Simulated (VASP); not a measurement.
# WSe2: single point with PBE

WSe2, a slab with vacuum:

```
W Se
1.0
     3.31442    0.00000    0.00000
    -1.65721    2.87037    0.00000
     0.00000    0.00000   31.23778
W Se
1 2
Direct
  0.33333 0.66667 0.28811
  0.66667 0.33333 0.34128
  0.66667 0.33333 0.23494
```

```json
{
  "Program": "VASP 6.6.1",
  "Task": "single point",
  "Functional": "PBE",
  "Potentials or basis": "VASP PAW PBE potentials, release 64 (W_sv, Se)",
  "Cutoff": "520 eV",
  "k mesh": "12 × 12 × 1",
  "Occupations": "gaussian, width 0.01 eV",
  "Spin": "no spin polarisation",
  "Dipole correction": "yes",
  "Further INCAR settings": "ALGO = Normal; EDIFF = 1e-07; NBANDS = 20"
}
```

The largest force is 0.387 eV/Å and the band gap on the k mesh is 1.53 eV.

Forces in eV/Å, atoms in the order of the input:
```
W    0.000  0.000  0.000
Se   0.000  0.000  0.387
Se   0.000  0.000 -0.387
```

Levels at points of the mesh, in eV from the valence-band top:
| k point | band 11 | band 12 | band 13 | band 14 | band 15 | band 16 |
| --- | --- | --- | --- | --- | --- | --- |
| (0.00, 0.00, 0.00) | -1.28 | -1.28 | -0.27 | 2.94 | 2.94 | 3.15 |
| (0.50, 0.00, 0.00) | -2.08 | -0.97 | -0.97 | 2.36 | 2.75 | 3.74 |

Run time: 2.8 min on 1 thread of Intel(R) Xeon(R) 6975P-C (Granite Rapids) (shared host), peak memory 0.48 GiB.

Caveat: spin-orbit coupling is left out, which moves the levels of the heavy elements.
